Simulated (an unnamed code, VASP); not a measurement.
Two plane-wave programs on Al8H

INCAR

```
SYSTEM = Al8H
ALGO = Normal
DIPOL = 0.5 0.5 0.289
EDIFF = 1E-6
ENCUT = 520
GGA = PE
IDIPOL = 3
ISIF = 2
ISMEAR = 0
LASPH = .True.
LCHARG = .True.
LDIPOL = .True.
LELF = .True.
LREAL = Auto
LVACPOTAV = .True.
LVHAR = .True.
LWAVE = .False.
NBANDS = 40
NELM = 80
PREC = Accurate
SIGMA = 0.1
```

File KPOINTS:

```
k-points
0
Gamma
  5 4 1
  0 0 0
```

POSCAR

```
Al8H
1.0
    5.7135165837      0.0000000000      0.0000000000
    0.0000000000      8.0801326415      0.0000000000
    0.0000000000      0.0000000000     22.2432786975
Al H
16 2
Direct
    0.2500000000      0.2500000000      0.1798296040
    0.2500000000      0.7500000000      0.1798296040
    0.7500000000      0.2500000000      0.1798296040
    0.7500000000      0.7500000000      0.1798296040
    0.0000000000      0.0000000000      0.2440458181
    0.0000000000      0.5000000000      0.2440458181
    0.5000000000      0.0000000000      0.2440458181
    0.5000000000      0.5000000000      0.2440458181
    0.2500000000      0.2500000000      0.3102598702
    0.2500000000      0.7500000000      0.3102598702
    0.7500000000      0.2500000000      0.3102598702
    0.7500000000      0.7500000000      0.3102598702
    0.0000000000      0.0000000000      0.3705963860
    0.0000000000      0.5000000000      0.3705963860
    0.5000000000      0.0000000000      0.3705963860
    0.5000000000      0.5000000000      0.3705963860
    0.7500000000     -0.0464101292      0.3908272164
    0.7500000000      0.0464101292      0.3908272164
```

Input for the unnamed code:

```yaml
crystal:
  lattice:
    - [5.7135165837, 0.0, 0.0]
    - [0.0, 8.0801326415, 0.0]
    - [0.0, 0.0, 22.2432786975]
  atoms:
    - { symbol: Al, position: [0.25, 0.25, 0.179829604] }
    - { symbol: Al, position: [0.25, 0.75, 0.179829604] }
    - { symbol: Al, position: [0.75, 0.25, 0.179829604] }
    - { symbol: Al, position: [0.75, 0.75, 0.179829604] }
    - { symbol: Al, position: [0.0, 0.0, 0.2440458181] }
    - { symbol: Al, position: [0.0, 0.5, 0.2440458181] }
    - { symbol: Al, position: [0.5, 0.0, 0.2440458181] }
    - { symbol: Al, position: [0.5, 0.5, 0.2440458181] }
    - { symbol: Al, position: [0.25, 0.25, 0.3102598702] }
    - { symbol: Al, position: [0.25, 0.75, 0.3102598702] }
    - { symbol: Al, position: [0.75, 0.25, 0.3102598702] }
    - { symbol: Al, position: [0.75, 0.75, 0.3102598702] }
    - { symbol: Al, position: [0.0, 0.0, 0.370596386] }
    - { symbol: Al, position: [0.0, 0.5, 0.370596386] }
    - { symbol: Al, position: [0.5, 0.0, 0.370596386] }
    - { symbol: Al, position: [0.5, 0.5, 0.370596386] }
    - { symbol: H, position: [0.75, -0.0464101292, 0.3908272164] }
    - { symbol: H, position: [0.75, 0.0464101292, 0.3908272164] }
basis:
  ecutwfc: 420
kpoints:
  mp_grid: { grid: [5, 4, 1] }
hamiltonian:
  xc: pbe
  pseudopotentials: { kind: paw, paw: { folder: soft_1 } }
scf:
  occupations: { method: gaussian, width: 0.1 }
output:
  forces: true
  eigenvalues: true
efield:
  axis: 3
  dipole_correction: true
  ramp_width: 0.04
```

Alike in both runs: task single point; functional PBE; k mesh 5 × 4 × 1; occupations gaussian, width 0.1 eV; no spin polarisation.

|  | VASP | unnamed code |
| --- | --- | --- |
| version | VASP 6.6.1 | unnamed code |
| potentials or method | VASP PAW PBE potentials, release 64 (Al, H) | scalar-relativistic, plane waves, PAW |
| plane-wave cutoff (eV) | 520 | 420 |
| valence electrons in the cell | 50 | 50 |

|  | VASP | unnamed code | unnamed code less VASP |
| --- | --- | --- | --- |
| gap on the k mesh at the Fermi level (eV) | none | none | - |
| rms of the force components (eV/Å) | 1.613 | 1.618 | +0.0048 |
| work function, face that differs most (eV) | 4.04 | 4.04 | -0.003 |

Atom by atom the forces differ by 0.005 eV/Å (rms over components). A gap of «none» marks a metal or a gap that the smearing closes.

Run times:

|  | unnamed code | VASP |
| --- | --- | --- |
| wall time | 37 s | not given |
| run on | 1 thread | 1 core |
| processor | Arm Neoverse V2 | AMD EPYC 9R45 (Zen 5) |
| launch command | `dft run input.yaml --threads 1 --pin off --max-ram 3072MiB --backend cpu --events-out ev --progress --plain --runs-dir out` | `mpirun -np 1 vasp_std > vasp.out` |

Each time is that of a single run on a host shared with other jobs, which can slow it. A run may also have computed things that aren't shown. The unnamed code was a development build.
